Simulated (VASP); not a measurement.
# CsH (I4mm) in VASP: a series of runs

CsH is run at these levels: r2SCAN; tasks: single point.

All numbers are computed with VASP 6.6.1; they aren't measurements. Logs are shortened: lines on timing, memory, paths and dates and some standing lists are left out, and cuts for length are marked.

## Step 1: The cell of the first run

The structure is tetragonal, space group I4mm (No. 107). The conventional cell has a = 4.509 Å, b = 4.509 Å, c = 6.376 Å, α = 90.00°, β = 90.00°, γ = 90.00°. Cs (site symmetry 4mm) has 5 H at 2.59 to 3.24 Å within 3.4 Å. Within 3.4 Å of H (site symmetry 4mm) lie 5 Cs at 2.59 to 3.24 Å.

## Step 2: Single point, r2SCAN (atom 2 (H) moved by (-0.600, +0.000) A along x and z)

Input file POSCAR:

```
CsH
1.0
    0.0000000000      3.1880000000      3.1880000000
    3.1880000000      0.0000000000      3.1880000000
    3.1880000000      3.1880000000      0.0000000000
Cs H
1 1
Direct
    0.0000000000      0.0000000000      0.0000000000
    0.5941028858      0.4058971142      0.4058971142
```

Input file INCAR.step1:

```
  PREC = Accurate
  ENCUT = 550
  ISMEAR = 0
  SIGMA = 0.05
  LREAL = F
  LASPH = T
  NELM = 120
  NBANDS = 12
  GGA = PE
  ALGO = Normal
  EDIFF = 1E-5
  LWAVE = T
  LCHARG = F
  GGA_COMPAT = F
```

Input file INCAR.step2:

```
  PREC = Accurate
  ENCUT = 550
  EDIFF = 1E-6
  ISMEAR = 0
  SIGMA = 0.05
  LREAL = F
  LASPH = T
  NELM = 120
  ALGO = Normal
  ISIF = 2
  LWAVE = F
  LCHARG = T
  METAGGA = R2SCAN
  LMIXTAU = T
  LELF = T
  LVHAR = T
  NBANDS = 12
  ISTART = 1
  GGA_COMPAT = F
```

Input file KPOINTS:

```
Automatic mesh
0
Gamma
  6 6 6
```

Potentials or basis: VASP PAW PBE potentials, release 64 (Cs_sv, H).

On the command line:

```
> cat potpaw_PBE.64/Cs_sv/POTCAR potpaw_PBE.64/H/POTCAR > POTCAR
> cp INCAR.step1 INCAR
> mpirun -np 1 vasp_std > vasp.out
> cp INCAR.step2 INCAR
> mpirun -np 1 vasp_std > vasp.out
```

OUTCAR:

```text
PREC = Accurate
   ENCUT = 550
   EDIFF = 1E-6
   ISMEAR = 0
   LREAL = F
   LASPH = T
   NELM = 120
   ISIF = 2
   METAGGA = R2SCAN
   ISTART = 1

 ion  position               nearest neighbor table
   1  0.000  0.000  0.000-
   2  0.594  0.406  0.406-

  LATTYP: Found a face centered cubic cell.
 ALAT       =     6.3760000000

  Lattice vectors:

 A1 = (   0.0000000000,   3.1880000000,   3.1880000000)
 A2 = (   3.1880000000,   0.0000000000,   3.1880000000)
 A3 = (   3.1880000000,   3.1880000000,   0.0000000000)

Analysis of symmetry for initial positions (statically):
=====================================================================
 Subroutine PRICEL returns:
 Original cell was already a primitive cell.

 Routine SETGRP: Setting up the symmetry group for a
 face centered cubic supercell.

 Subroutine GETGRP returns: Found  8 space group operations
 (whereof  8 operations were pure point group operations)
 out of a pool of 48 trial point group operations.

The static configuration has the point symmetry C_4v.

Analysis of symmetry for dynamics (positions and initial velocities):
=====================================================================
 Subroutine PRICEL returns:
 Original cell was already a primitive cell.

 Routine SETGRP: Setting up the symmetry group for a
 face centered cubic supercell.

 Subroutine GETGRP returns: Found  8 space group operations
 (whereof  8 operations were pure point group operations)
 out of a pool of 48 trial point group operations.

The dynamic configuration has the point symmetry C_4v.

 Subroutine INISYM returns: Found  8 space group operations
 (whereof  8 operations are pure point group operations),
 and found     1 'primitive' translations

----------------------------------------------------------------------------------------

                                     Primitive cell

  volume of cell :      64.8015

  direct lattice vectors                    reciprocal lattice vectors
     0.000000000  3.188000000  3.188000000    -0.156838143  0.156838143  0.156838143
     3.188000000  0.000000000  3.188000000     0.156838143 -0.156838143  0.156838143
     3.188000000  3.188000000  0.000000000     0.156838143  0.156838143 -0.156838143

  length of vectors
     4.508512837  4.508512837  4.508512837     0.271651632  0.271651632  0.271651632

  position of ions in fractional coordinates (direct lattice)
     0.000000000  0.000000000  0.000000000
     0.594102886  0.405897114  0.405897114

  ion indices of the primitive-cell ions
   primitive index   ion index
                 1           1
                 2           2

----------------------------------------------------------------------------------------

 KPOINTS: Automatic mesh

Automatic generation of k-mesh.
 Grid dimensions read from file:
 generate k-points for:    6    6    6

 Generating k-lattice:

  Cartesian coordinates                     Fractional coordinates (reciprocal lattice)
    -0.026139691  0.026139691  0.026139691     0.166666667  0.000000000  0.000000000
     0.026139691 -0.026139691  0.026139691     0.000000000  0.166666667  0.000000000
     0.026139691  0.026139691 -0.026139691     0.000000000  0.000000000  0.166666667

  Length of vectors
     0.045275272  0.045275272  0.045275272

  Shift w.r.t. Gamma in fractional coordinates (k-lattice)
     0.000000000  0.000000000  0.000000000

 Subroutine IBZKPT returns following result:
 ===========================================

 Found     30 irreducible k-points:

 Following reciprocal coordinates:
            Coordinates               Weight
  0.000000  0.000000  0.000000      1.000000
  0.166667  0.000000  0.000000      8.000000
  0.333333  0.000000  0.000000      8.000000
  0.500000  0.000000  0.000000      4.000000
  0.166667  0.166667  0.000000      4.000000
  0.000000  0.166667  0.166667      2.000000
[... 16 lines left out ...]
  0.500000  0.333333  0.166667      8.000000
  0.166667  0.500000  0.333333      8.000000
 [... further k-points ...]
   k-points           NKPTS =     30   k-points in BZ     NKDIM =     30   number of bands    NBANDS=     12
   number of dos      NEDOS =    301   number of ions     NIONS =      2
   total plane-waves  NPLWV =  46656
   dimension x,y,z NGX =    36 NGY =   36 NGZ =   36
   dimension x,y,z NGXF=    72 NGYF=   72 NGZF=   72
   ions per type =               1   1
   NGX,Y,Z   is equivalent  to a cutoff of  13.27, 13.27, 13.27 a.u.
   NGXF,Y,Z  is equivalent  to a cutoff of  26.55, 26.55, 26.55 a.u.
 SYSTEM =  unknown system
   PREC   = accura    normal or accurate (medium, high low for compatibility)
   ISTART =      1    job   : 0-new  1-cont  2-samecut
   ICHARG =      0    charge: 1-file 2-atom 10-const
   ISPIN  =      1    spin polarized calculation?
   LNONCOLLINEAR =      F non collinear calculations
   LSORBIT =      F    spin-orbit coupling
   LASPH  =      T    aspherical Exc in radial PAW
   ENCUT  =  550.0 eV  40.42 Ry    6.36 a.u.   8.62  8.62  8.62*2*pi/ulx,y,z
   NELM   =    120;   NELMIN=  2; NELMDL=  0     # of ELM steps
   EDIFF  = 0.1E-05   stopping-criterion for ELM
   LREAL  =      F    real-space projection
   EDIFFG = 0.1E-04   stopping-criterion for IOM
   NSW    =      0    number of steps for IOM
   IBRION =     -1    ionic relax: 0-MD 1-quasi-New 2-CG
   NFREE  =      0    steps in history (QN), initial steepest desc. (CG)
   ISIF   =      2    stress and relaxation
   ISYM   =      2    0-nonsym 1-usesym 2-fastsym
   POTIM  = 0.5000    time-step for ionic-motion
   TEBEG  =    0.0;   TEEND  =   0.0 temperature during run
   PSTRESS=    0.0 pullay stress
   NELECT =      10.0000    total number of electrons
   NUPDOWN=      -1.0000    fix difference up-down
   EMIN   =  10.00;   EMAX   =-10.00  energy-range for DOS
   EFERMI =   0.00;   METHOD = LEGACY
   ISMEAR =     0;   SIGMA  =   0.05  broadening in eV -4-tet -1-fermi 0-gaus
   EFERMI_NEDOS =   21; number of points for ismear=-14 and -15
   IALGO  =     38    algorithm
   IMIX   =      4    mixing-type and parameters
     AMIX     =   0.40;   BMIX     =  1.00
     AMIX_MAG =   1.60;   BMIX_MAG =  1.00
  volume/ion in A,a.u.               =      32.40       218.65
  Fermi-wavevector in a.u.,A,eV,Ry     =   0.878105  1.659378 10.491026  0.771069
  Thomas-Fermi vector in A             =   1.998146
   LORBIT       =      0    0 simple, 1 ext, 2 COOP (PROOUT), +10 PAW based schemes
   METAGGA = R2SCAN    functional components
   LHFCALC =     F    Hartree Fock is set to
   AEXX    =    0.0000 exact exchange contribution
   IVDW    =     0    specifies the selected vdW correction
   LEPSILON=     F    determine dielectric tensor
   LRPA    =     F    only Hartree local field effects (RPA)
 non-spin polarized calculation
 Gauss-broadening in eV      SIGMA  =   0.05
  energy-cutoff  :      550.00
  volume of cell :       64.80
 maximum number of plane-waves:      1917
 NGX is ok and might be reduce to    36

 number of electron       9.9999999 magnetization

 Free energy of the ion-electron system (eV)
  ---------------------------------------------------
  ext. energy  EPLUGINS =         0.00000000
  ---------------------------------------------------
  free energy    TOTEN  =       -28.83211119 eV

  energy without entropy =      -28.83211119  energy(sigma->0) =      -28.83211119

 E-fermi :   0.0585     XC(G=0):  -7.5221

 val. band max:       -0.1829727473   @ k =   0.5000   0.0000   0.0000
 cond. band min:       2.7092964808   @ k =   0.5000   0.0000   0.0000
 fundamental gap:      2.8922692281
 Fermi energy:         0.0584771437

 k-point     1 :       0.0000    0.0000    0.0000
  band No.  band energies     occupation
      1     -22.1265      2.00000
      2      -8.2316      2.00000
      3      -8.2316      2.00000
      4      -8.2275      2.00000
      5      -1.6926      2.00000
      6       5.5248      0.00000
      7       5.5248      0.00000
      8       5.5943      0.00000
      9       5.6604      0.00000
     10       7.4954      0.00000
     11       7.6167      0.00000
     12       9.1196      0.00000

 k-point     2 :       0.1667    0.0000    0.0000
  band No.  band energies     occupation
      1     -22.1061      2.00000
      2      -8.4712      2.00000
      3      -8.2558      2.00000
      4      -8.2489      2.00000
      5      -1.3066      2.00000
      6       4.4984      0.00000
      7       5.4705      0.00000
      8       5.6906      0.00000
      9       6.0743      0.00000
     10       7.0847      0.00000
     11       7.4656      0.00000
     12      10.2664      0.00000

 k-point     3 :       0.3333    0.0000    0.0000
  band No.  band energies     occupation
      1     -22.0646      2.00000
      2      -8.8949      2.00000
      3      -8.3033      2.00000
      4      -8.2928      2.00000
      5      -0.5639      2.00000
      6       3.2475      0.00000
      7       5.2886      0.00000
      8       5.4108      0.00000
      9       6.9243      0.00000
     10       7.7720      0.00000
     11       7.7825      0.00000
     12      11.9476      0.00000
[... 286 lines left out ...]
 k-point    23 :       0.5000    0.3333    0.1667
  band No.  band energies     occupation
      1     -22.0376      2.00000
      2      -8.8453      2.00000
      3      -8.5559      2.00000
      4      -8.3990      2.00000
      5      -0.6933      2.00000
      6       3.9732      0.00000
      7       4.2692      0.00000
      8       6.2051      0.00000
      9       7.1639      0.00000
     10       8.8417      0.00000
     11       9.3220      0.00000
     12      10.2108      0.00000

 k-point    24 :       0.1667    0.5000    0.3333
  band No.  band energies     occupation
      1     -22.0370      2.00000
      2      -8.8732      2.00000
      3      -8.5447      2.00000
      4      -8.3951      2.00000
      5      -0.6228      2.00000
      6       4.0052      0.00000
      7       4.1187      0.00000
      8       6.1099      0.00000
      9       7.3331      0.00000
     10       8.4712      0.00000
     11       9.5727      0.00000
     12      10.6413      0.00000

 [... further k-points ...]

------------------------ aborting loop because EDIFF is reached ----------------------------------------

  FORCE on cell =-STRESS in cart. coord.  units (eV):
  Direction    XX          YY          ZZ          XY          YZ          ZX
  --------------------------------------------------------------------------------------
  -------------------------------------------------------------------------------------
  Total        1.4945454     -0.1437671     -0.1437671      0.0000000     -0.0000000      0.0000000
  in kB       36.9517299     -3.5545531     -3.5545531      0.0000000     -0.0000000      0.0000000
  external PRESSURE =       9.9475412 kB  Pullay stress =       0.0000000 kB

 VOLUME and BASIS-vectors are now :
 -----------------------------------------------------------------------------
  energy-cutoff  :      550.00
  volume of cell :       64.80
      direct lattice vectors                 reciprocal lattice vectors
     0.000000000  3.188000000  3.188000000    -0.156838143  0.156838143  0.156838143
     3.188000000  0.000000000  3.188000000     0.156838143 -0.156838143  0.156838143
     3.188000000  3.188000000  0.000000000     0.156838143  0.156838143 -0.156838143

 POSITION                                       TOTAL-FORCE (eV/Angst)
 -----------------------------------------------------------------------------------
      0.00000      0.00000      0.00000        -0.685353      0.000000      0.000000
      2.58800      3.18800      3.18800         0.685353      0.000000      0.000000
 -----------------------------------------------------------------------------------
    total drift:                               -0.000231      0.000000      0.000000

  FREE ENERGIE OF THE ION-ELECTRON SYSTEM (eV)
  ---------------------------------------------------
  free  energy   TOTEN  =       -28.8321111939 eV

  energy  without entropy=      -28.8321111939  energy(sigma->0) =      -28.83211119
```

Wall time 1.8 min (1 thread of Intel Xeon (Emerald Rapids), shared host); peak memory 0.22 GiB.

Results:

```
Free energy            : -28.8321 eV
Pressure               : 1.0 GPa
Largest force          : 0.685 eV/Å
Band gap on the k mesh : 2.89 eV
```

Forces in eV/Å, atoms in the order of the input:
```
Cs  -0.685  0.000  0.000
H    0.685  0.000  0.000
```

Caveat: the cell differs from its parent crystal (atom 2 (H) moved by (-0.600, +0.000) A along x and z); the PAW data sets were made with another functional, which shifts forces and pressure a little; spin-orbit coupling is left out, which moves the levels of the heavy elements. A k mesh can miss the band edges.

(Part 1 of 2 ends here.)
